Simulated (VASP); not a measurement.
Input of a VASP 6.6.1 run:

Contents of INCAR:

```
SYSTEM = Ba4Ge3S9Cl2
  PREC = Accurate
  ENCUT = 520
  EDIFF = 1E-8
  ISMEAR = 0
  SIGMA = 0.01
  LREAL = Auto
  LASPH = .TRUE.
  NELM = 60
  ALGO = Normal
  ISIF = 2
  LWAVE = .FALSE.
  LCHARG = .FALSE.
  GGA = PE
  LEFG = .TRUE.
  NBANDS = 174
  LUSENCCL = .FALSE.
```

File KPOINTS:

```
Automatic mesh
0
G
  3 3 2
  0 0 0
```

POSCAR

```
Ba4Ge3S9Cl2
1.0
    9.8200000000      0.0000000000      0.0000000000
   -4.9100000000      8.5043694652      0.0000000000
    0.0000000000      0.0000000000     12.0544000000
Ba Ge S Cl
8 6 18 4
Direct
    0.6708672736      0.9238075829      0.0250291460
    0.7470596907      0.6708672736      0.5250291460
    0.0761924171      0.7470596907      0.0250291460
    0.3291327264      0.0761924171      0.5250291460
    0.2529403093      0.3291327264      0.0250291460
    0.9238075829      0.2529403093      0.5250291460
    0.6666666667      0.3333333333      0.2078762816
    0.3333333333      0.6666666667      0.7078762816
    0.8864047132      0.3323166986      0.8574454540
    0.5540880147      0.8864047132      0.3574454540
    0.6676833014      0.5540880147      0.8574454540
    0.1135952868      0.6676833014      0.3574454540
    0.4459119853      0.1135952868      0.8574454540
    0.3323166986      0.4459119853      0.3574454540
    0.9173420862      0.3399802751      0.0374535076
    0.5773618111      0.9173420862      0.5374535076
    0.6600197249      0.5773618111      0.0374535076
    0.0826579138      0.6600197249      0.5374535076
    0.4226381889      0.0826579138      0.0374535076
    0.3399802751      0.4226381889      0.5374535076
    0.7533871465      0.0721967979      0.2681704159
    0.6811903486      0.7533871465      0.7681704159
    0.9278032021      0.6811903486      0.2681704159
    0.2466128535      0.9278032021      0.7681704159
    0.3188096514      0.2466128535      0.2681704159
    0.0721967979      0.3188096514      0.7681704159
    0.6653650992      0.1139071518      0.7938197321
    0.5514579474      0.6653650992      0.2938197321
    0.8860928482      0.5514579474      0.7938197321
    0.3346349008      0.8860928482      0.2938197321
    0.4485420526      0.3346349008      0.7938197321
    0.1139071518      0.4485420526      0.2938197321
    0.3333333333      0.6666666667      0.9677706714
    0.6666666667      0.3333333333      0.4677706714
    0.0000000000      0.0000000000     -0.0081317199
    0.0000000000      0.0000000000      0.4918682801
```

Potentials or basis: VASP PAW PBE potentials, release 64 (Ba_sv, Ge_d, S, Cl).

Launch:

```bash
$ cat potpaw_PBE.64/Ba_sv/POTCAR potpaw_PBE.64/Ge_d/POTCAR potpaw_PBE.64/S/POTCAR potpaw_PBE.64/Cl/POTCAR > POTCAR
$ mpirun -np 1 vasp_std > vasp.out
```

Q: What does it give for the band gap on the k mesh?

A: 2.53 eV (least direct gap 2.56 eV).

Q: Estimate the largest force.

A: 0.070 eV/Å.

Q: Predict the pressure.

A: 1.4 GPa.

Forces in eV/Å, atoms in the order of the input:
```
Ba  -0.035  0.002  0.010
Ba  -0.019 -0.029  0.010
Ba   0.016 -0.031  0.010
Ba   0.035 -0.002  0.010
Ba   0.019  0.029  0.010
Ba  -0.016  0.031  0.010
Ba   0.000  0.000  0.018
Ba   0.000  0.000  0.018
Ge   0.027 -0.001  0.010
Ge   0.015  0.023  0.010
Ge  -0.013  0.024  0.010
Ge  -0.027  0.001  0.010
Ge  -0.015 -0.023  0.010
Ge   0.013 -0.024  0.010
S    0.003 -0.003 -0.065
S    0.004  0.001 -0.065
S    0.001  0.004 -0.065
S   -0.003  0.003 -0.065
S   -0.004 -0.001 -0.065
S   -0.001 -0.004 -0.065
S    0.001 -0.054  0.045
S    0.047 -0.026  0.045
S    0.046  0.028  0.045
S   -0.001  0.054  0.045
S   -0.047  0.026  0.045
S   -0.046 -0.028  0.045
S   -0.017  0.029  0.004
S   -0.034 -0.001  0.004
S   -0.016 -0.030  0.004
S    0.017 -0.029  0.004
S    0.034  0.001  0.004
S    0.016  0.030  0.004
Cl   0.000  0.000  0.003
Cl   0.000  0.000  0.003
Cl   0.000  0.000 -0.033
Cl   0.000  0.000 -0.033
```

Caveat: without QUAD_EFG the Cq values of the log hold for a quadrupole moment of 1 mb, not for the nuclei; spin-orbit coupling is left out, which moves the levels of the heavy elements. A k mesh can miss the band edges.

The VASP run behind this (36 atoms in its input) took 4.2 min on one NVIDIA H100 GPU, with one MPI rank of Intel Xeon Platinum 8481C (Sapphire Rapids). The host and GPU were shared, so the time is rough.
